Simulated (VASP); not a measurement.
# Cu19W in VASP: single point with PBEsol

Aim: the single point of Cu19W with PBEsol.

Program: VASP 6.6.1. These are calculated values, not measurements. Logs are shortened: lines on timing, memory, paths and dates and some standing lists are left out, and cuts for length are marked.

## (1) The cell of the first run

The cell holds a slab with vacuum, 20 atoms: a = 5.039 Å, b = 5.039 Å, c = 20.229 Å, α = 90.00°, β = 90.00°, γ = 120.00°.

## (2) Single point, PBEsol

INCAR reads:

```
PREC     = Accurate       # precision mode
ENCUT    = 520            # plane-wave cutoff, eV
EDIFF    = 1E-6           # SCF threshold, eV
ISMEAR   = 1              # smearing method
SIGMA    = 0.1            # smearing width, eV
LREAL    = False          # projectors in reciprocal space
LASPH    = True           # aspherical terms in the spheres
NELM     = 120            # most SCF steps
ALGO     = Normal         # electronic algorithm
ISIF     = 2              # what is computed and relaxed
LWAVE    = False          # write WAVECAR
LCHARG   = True           # write CHGCAR
LDIPOL   = True         
IDIPOL   = 3            
DIPOL    = 0.5 0.5 0.500
GGA      = PS             # functional
LELF     = True           # ELF
LVHAR    = True         
LVACPOTAV= True         
NBANDS   = 128            # bands
GGA_COMPAT= False        
NELMDL   = -8
```

KPOINTS reads:

```
regular mesh
0
Gamma
  6 6 1
```

POSCAR reads:

```
Cu19W
1.0
    5.0391457486      0.0000000000      0.0000000000
   -2.5195728743      4.3640282317      0.0000000000
    0.0000000000      0.0000000000     20.2289286383
Cu W
19 1
Direct
    0.0000000000      0.0000000000      0.2926034272
    1.0009424225      0.5004712112      0.2949211901
    0.4995287888      0.9990575775      0.2949211901
    0.4995287888      0.5004712112      0.2949211901
    0.3323442703      0.1661721352      0.3947334870
    0.3333333333      0.6666666667      0.3976380107
    0.8338278648      0.1661721352      0.3947334870
    0.8338278648      0.6676557297      0.3947334870
    0.6666774610      0.8333387305      0.5000049569
    0.1666612695      0.3333225390      0.5000049569
    0.1666612695      0.8333387305      0.5000049569
    1.0009762343      0.5004881171      0.6052600307
    1.0000000000      1.0000000000      0.6023768925
    0.4995118829      0.5004881171      0.6052600307
    0.4995118829      0.9990237657      0.6052600307
    0.3333333333      0.6666666667      0.7073878041
    0.3323966868      0.1661983434      0.7050743304
    0.8338016566      0.6676033132      0.7050743304
    0.8338016566      0.1661983434      0.7050743304
    0.6666666667      0.3333333333      0.4999921445
```

Potentials or basis: VASP PAW PBE potentials, release 64 (Cu, W_sv).

Started as:

```console
> cat potpaw_PBE.64/Cu/POTCAR potpaw_PBE.64/W_sv/POTCAR > POTCAR
> mpirun -np 1 vasp_std > vasp.out
```

OUTCAR:

```text
PREC = Accurate
   ENCUT = 520
   EDIFF = 1E-6
   ISMEAR = 1
   LREAL = False
   LASPH = True
   NELM = 120
   ISIF = 2
   GGA = PS
   NELMDL = -8

 ion  position               nearest neighbor table
   1  0.000  0.000  0.293-   3 2.52   2 2.52   4 2.52   4 2.52   3 2.52   2 2.52   5 2.52   8 2.52
                             7 2.52
   2  0.001  0.500  0.295-   7 2.49   8 2.49   4 2.51   3 2.51   1 2.52   1 2.52   4 2.53   3 2.53
                             6 2.53
   3  0.500  0.999  0.295-   7 2.49   5 2.49   2 2.51   4 2.51   1 2.52   1 2.52   4 2.53   2 2.53
                             6 2.53
   4  0.500  0.500  0.295-   8 2.49   5 2.49   2 2.51   3 2.51   1 2.52   1 2.52   2 2.53   3 2.53
                             6 2.53
   5  0.332  0.166  0.395-   4 2.49   3 2.49   7 2.51   8 2.51   6 2.52   6 2.52   1 2.52   7 2.53
                             8 2.53  10 2.58  11 2.58  20 2.58
   6  0.333  0.667  0.398-   8 2.52   8 2.52   5 2.52   7 2.52   7 2.52   5 2.52  11 2.53   9 2.53
                            10 2.53   2 2.53   3 2.53   4 2.53
   7  0.834  0.166  0.395-   3 2.49   2 2.49   5 2.51   8 2.51   6 2.52   6 2.52   1 2.52   5 2.53
                             8 2.53  10 2.58   9 2.58  20 2.58
   8  0.834  0.668  0.395-   4 2.49   2 2.49   5 2.51   7 2.51   6 2.52   6 2.52   1 2.52   7 2.53
                             5 2.53   9 2.58  11 2.58  20 2.58
   9  0.667  0.833  0.500-  11 2.52  10 2.52  20 2.52  20 2.52  11 2.52  10 2.52   6 2.53  13 2.53
[... 9 lines left out ...]
  14  0.500  0.500  0.605-  18 2.49  17 2.49  12 2.51  15 2.51  13 2.52  13 2.52  16 2.52  12 2.53
                            15 2.53  10 2.58   9 2.58  20 2.58
  15  0.500  0.999  0.605-  19 2.49  17 2.49  12 2.51  14 2.51  13 2.52  13 2.52  16 2.52  12 2.53
                            14 2.53   9 2.58  11 2.58  20 2.58
  16  0.333  0.667  0.707-  18 2.52  17 2.52  19 2.52  19 2.52  18 2.52  17 2.52  12 2.52  15 2.52
                            14 2.52
  17  0.332  0.166  0.705-  14 2.49  15 2.49  19 2.51  18 2.51  16 2.52  16 2.52  19 2.53  18 2.53
                            13 2.53
  18  0.834  0.668  0.705-  14 2.49  12 2.49  17 2.51  19 2.51  16 2.52  16 2.52  19 2.53  17 2.53
                            13 2.53
  19  0.834  0.166  0.705-  15 2.49  12 2.49  17 2.51  18 2.51  16 2.52  16 2.52  17 2.53  18 2.53
                            13 2.53
  20  0.667  0.333  0.500-  10 2.52   9 2.52  11 2.52  11 2.52  10 2.52   9 2.52   7 2.58   5 2.58
                             8 2.58  12 2.58  14 2.58  15 2.58

  LATTYP: Found a hexagonal cell.
 ALAT       =     5.0391457486
 C/A-ratio  =     4.0143567278

  Lattice vectors:

 A1 = (   5.0391457486,   0.0000000000,   0.0000000000)
 A2 = (  -2.5195728743,   4.3640282317,   0.0000000000)
 A3 = (   0.0000000000,   0.0000000000,  20.2289286383)

Analysis of symmetry for initial positions (statically):
=====================================================================
 Subroutine PRICEL returns:
 Original cell was already a primitive cell.

 Routine SETGRP: Setting up the symmetry group for a
 hexagonal supercell.

 Subroutine GETGRP returns: Found  6 space group operations
 (whereof  6 operations were pure point group operations)
 out of a pool of 24 trial point group operations.

The static configuration has the point symmetry C_3v.

Analysis of symmetry for dynamics (positions and initial velocities):
=====================================================================
 Subroutine PRICEL returns:
 Original cell was already a primitive cell.

 Routine SETGRP: Setting up the symmetry group for a
 hexagonal supercell.

 Subroutine GETGRP returns: Found  6 space group operations
 (whereof  6 operations were pure point group operations)
 out of a pool of 24 trial point group operations.

The dynamic configuration has the point symmetry C_3v.

 Subroutine INISYM returns: Found  6 space group operations
 (whereof  6 operations are pure point group operations),
 and found     1 'primitive' translations

----------------------------------------------------------------------------------------

                                     Primitive cell

  volume of cell :     444.8539

  direct lattice vectors                    reciprocal lattice vectors
     5.039145749  0.000000000  0.000000000     0.198446334  0.114573044  0.000000000
    -2.519572874  4.364028232  0.000000000     0.000000000  0.229146089  0.000000000
     0.000000000  0.000000000 20.228928638     0.000000000  0.000000000  0.049434155

  length of vectors
     5.039145749  5.039145749 20.228928638     0.229146089  0.229146089  0.049434155

  position of ions in fractional coordinates (direct lattice)
     0.000000000  0.000000000  0.292603427
     0.000942423  0.500471211  0.294921190
     0.499528789  0.999057577  0.294921190
     0.499528789  0.500471211  0.294921190
     0.332344270  0.166172135  0.394733487
     0.333333333  0.666666667  0.397638011
[... 12 lines left out ...]
     0.833801657  0.166198343  0.705074330
     0.666666667  0.333333333  0.499992144

  ion indices of the primitive-cell ions
   primitive index   ion index
                 1           1
                 2           2
                 3           3
                 4           4
                 5           5
                 6           6
[... 12 lines left out ...]
                19          19
                20          20

----------------------------------------------------------------------------------------

 KPOINTS: regular mesh

Automatic generation of k-mesh.
 Grid dimensions read from file:
 generate k-points for:    6    6    1

 Generating k-lattice:

  Cartesian coordinates                     Fractional coordinates (reciprocal lattice)
     0.033074389  0.019095507  0.000000000     0.166666667 -0.000000000  0.000000000
     0.000000000  0.038191015  0.000000000     0.000000000  0.166666667  0.000000000
     0.000000000  0.000000000  0.049434155     0.000000000  0.000000000  1.000000000

  Length of vectors
     0.038191015  0.038191015  0.049434155

  Shift w.r.t. Gamma in fractional coordinates (k-lattice)
     0.000000000  0.000000000  0.000000000

 Subroutine IBZKPT returns following result:
 ===========================================

 Found      7 irreducible k-points:

 Following reciprocal coordinates:
            Coordinates               Weight
  0.000000  0.000000  0.000000      1.000000
  0.166667 -0.000000  0.000000      6.000000
  0.333333 -0.000000  0.000000      6.000000
  0.500000 -0.000000  0.000000      3.000000
  0.166667  0.166667  0.000000      6.000000
  0.333333  0.166667  0.000000     12.000000
  0.333333  0.333333  0.000000      2.000000
   k-points           NKPTS =      7   k-points in BZ     NKDIM =      7   number of bands    NBANDS=    128
   number of dos      NEDOS =    301   number of ions     NIONS =     20
   total plane-waves  NPLWV = 240000
   dimension x,y,z NGX =    40 NGY =   40 NGZ =  150
   dimension x,y,z NGXF=    80 NGYF=   80 NGZF=  300
   ions per type =              19   1
   NGX,Y,Z   is equivalent  to a cutoff of  13.20, 13.20, 12.33 a.u.
   NGXF,Y,Z  is equivalent  to a cutoff of  26.39, 26.39, 24.65 a.u.
 SYSTEM =  unknown system
   PREC   = accura    normal or accurate (medium, high low for compatibility)
   ISTART =      0    job   : 0-new  1-cont  2-samecut
   ICHARG =      2    charge: 1-file 2-atom 10-const
   ISPIN  =      1    spin polarized calculation?
   LNONCOLLINEAR =      F non collinear calculations
   LSORBIT =      F    spin-orbit coupling
   LASPH  =      T    aspherical Exc in radial PAW
   ENCUT  =  520.0 eV  38.22 Ry    6.18 a.u.   9.37  9.37 37.61*2*pi/ulx,y,z
   NELM   =    120;   NELMIN=  2; NELMDL= -8     # of ELM steps
   EDIFF  = 0.1E-05   stopping-criterion for ELM
   LREAL  =      F    real-space projection
   EDIFFG = 0.1E-04   stopping-criterion for IOM
   NSW    =      0    number of steps for IOM
   IBRION =     -1    ionic relax: 0-MD 1-quasi-New 2-CG
   NFREE  =      0    steps in history (QN), initial steepest desc. (CG)
   ISIF   =      2    stress and relaxation
   ISYM   =      2    0-nonsym 1-usesym 2-fastsym
   POTIM  = 0.5000    time-step for ionic-motion
   TEBEG  =    0.0;   TEEND  =   0.0 temperature during run
   PSTRESS=    0.0 pullay stress
   NELECT =     223.0000    total number of electrons
   NUPDOWN=      -1.0000    fix difference up-down
   EMIN   =  10.00;   EMAX   =-10.00  energy-range for DOS
   EFERMI =   0.00;   METHOD = LEGACY
   ISMEAR =     1;   SIGMA  =   0.10  broadening in eV -4-tet -1-fermi 0-gaus
   EFERMI_NEDOS =   21; number of points for ismear=-14 and -15
   IALGO  =     38    algorithm
   IMIX   =      4    mixing-type and parameters
     AMIX     =   0.40;   BMIX     =  1.00
     AMIX_MAG =   1.60;   BMIX_MAG =  1.00
  volume/ion in A,a.u.               =      22.24       150.10
  Fermi-wavevector in a.u.,A,eV,Ry     =   1.300481  2.457553 23.010863  1.691251
  Thomas-Fermi vector in A             =   2.431677
   LORBIT       =      0    0 simple, 1 ext, 2 COOP (PROOUT), +10 PAW based schemes
   GGA     = PS    functional components
   LHFCALC =     F    Hartree Fock is set to
   AEXX    =    0.0000 exact exchange contribution
   IVDW    =     0    specifies the selected vdW correction
   LEPSILON=     F    determine dielectric tensor
   LRPA    =     F    only Hartree local field effects (RPA)
 non-spin polarized calculation
 Methfessel and Paxton  Order N= 1 SIGMA  =   0.10
  energy-cutoff  :      520.00
  volume of cell :      444.85
 maximum number of plane-waves:     12039
 NGX is ok and might be reduce to    40

 dipolmoment           0.000000      0.000000      0.000005 electrons x Angstroem

 number of electron     223.0000007 magnetization

 dipolmoment           0.000000      0.000000     -0.000007 electrons x Angstroem

 Free energy of the ion-electron system (eV)
  ---------------------------------------------------
  ext. energy  EPLUGINS =         0.00000000
  ---------------------------------------------------
  free energy    TOTEN  =       -88.65034548 eV

  energy without entropy =      -88.64872709  energy(sigma->0) =      -88.64980602

 E-fermi :   1.8773     XC(G=0):  -7.6965

 val. band max:        1.8323573109   @ k =   0.3333   0.3333   0.0000
 cond. band min:       1.8819761474   @ k =   0.1667   0.1667   0.0000
 fundamental gap:      0.0496188366
 Fermi energy:         1.8772846717

 k-point     1 :       0.0000    0.0000    0.0000
  band No.  band energies     occupation
      1     -72.0006      2.00000
      2     -36.2695      2.00000
      3     -36.2695      2.00000
      4     -36.2430      2.00000
      5      -7.6362      2.00000
      6      -6.5877      2.00000
[... 871 lines left out ...]
    122       5.8887      0.00000
    123       5.9529      0.00000
 [bands above 123 left out]

------------------------ aborting loop because EDIFF is reached ----------------------------------------

  FORCE on cell =-STRESS in cart. coord.  units (eV):
  Direction    XX          YY          ZZ          XY          YZ          ZX
  --------------------------------------------------------------------------------------
  -------------------------------------------------------------------------------------
  Total        0.9940690      0.9940690      1.0583703     -0.0000000      0.0000000      0.0000000
  in kB        3.5802204      3.5802204      3.8118066     -0.0000000      0.0000000      0.0000000
  external PRESSURE =       3.6574158 kB  Pullay stress =       0.0000000 kB

 VOLUME and BASIS-vectors are now :
 -----------------------------------------------------------------------------
  energy-cutoff  :      520.00
  volume of cell :      444.85
      direct lattice vectors                 reciprocal lattice vectors
     5.039145749  0.000000000  0.000000000     0.198446334  0.114573044  0.000000000
    -2.519572874  4.364028232  0.000000000     0.000000000  0.229146089  0.000000000
     0.000000000  0.000000000 20.228928638     0.000000000  0.000000000  0.049434155

 POSITION                                       TOTAL-FORCE (eV/Angst)
 -----------------------------------------------------------------------------------
      0.00000      0.00000      5.91905        -0.000000     -0.000000     -0.023547
     -1.25622      2.18407      5.96594         0.016925      0.009772     -0.050046
      0.00000      4.35992      5.96594        -0.000000     -0.019543     -0.050046
      1.25622      2.18407      5.96594        -0.016925      0.009772     -0.050046
      1.25605      0.72518      7.98504        -0.025955     -0.014985      0.015783
     -0.00000      2.90935      8.04379        -0.000000     -0.000000      0.004258
[... 12 lines left out ...]
      3.78290      0.72529     14.26290         0.017073     -0.009857      0.049653
      2.51957      1.45468     10.11431        -0.000000     -0.000000     -0.000147
 -----------------------------------------------------------------------------------
    total drift:                               -0.000001      0.000002      0.004720

  FREE ENERGIE OF THE ION-ELECTRON SYSTEM (eV)
  ---------------------------------------------------
  free  energy   TOTEN  =       -88.6503454767 eV

  energy  without entropy=      -88.6487270919  energy(sigma->0) =      -88.64980602

 vacuum level on the upper side and lower side of the slab         6.857         6.857
```

Run time: 30 min. Hardware: 1 thread of Oxide Virtual Turin-like, shared host; peak memory 0.67 GiB.

Results:

```yaml
Free_energy: -88.6503 eV
Largest_force: 0.054 eV/Å
Band_gap_on_the_k_mesh: zero (an odd number of electrons rules out a gap without spin polarisation)
```

Forces in eV/Å, atoms in the order of the input:
```
Cu   0.000  0.000 -0.024
Cu   0.017  0.010 -0.050
Cu   0.000 -0.020 -0.050
Cu  -0.017  0.010 -0.050
Cu  -0.026 -0.015  0.016
Cu   0.000  0.000  0.004
Cu   0.026 -0.015  0.016
Cu   0.000  0.030  0.016
Cu   0.000  0.000  0.000
Cu   0.000  0.000  0.000
Cu   0.000  0.000  0.000
Cu   0.026  0.015 -0.015
Cu   0.000  0.000 -0.005
Cu  -0.026  0.015 -0.015
Cu   0.000 -0.030 -0.015
Cu   0.000  0.000  0.024
Cu  -0.017 -0.010  0.050
Cu   0.000  0.020  0.050
Cu   0.017 -0.010  0.050
W    0.000  0.000  0.000
```

Caveat: the PAW data sets were made with another functional, which shifts forces and pressure a little; spin-orbit coupling is left out, which moves the levels of the heavy elements.

The gap in the log of VASP goes by the Fermi energy; the results here count the filled bands.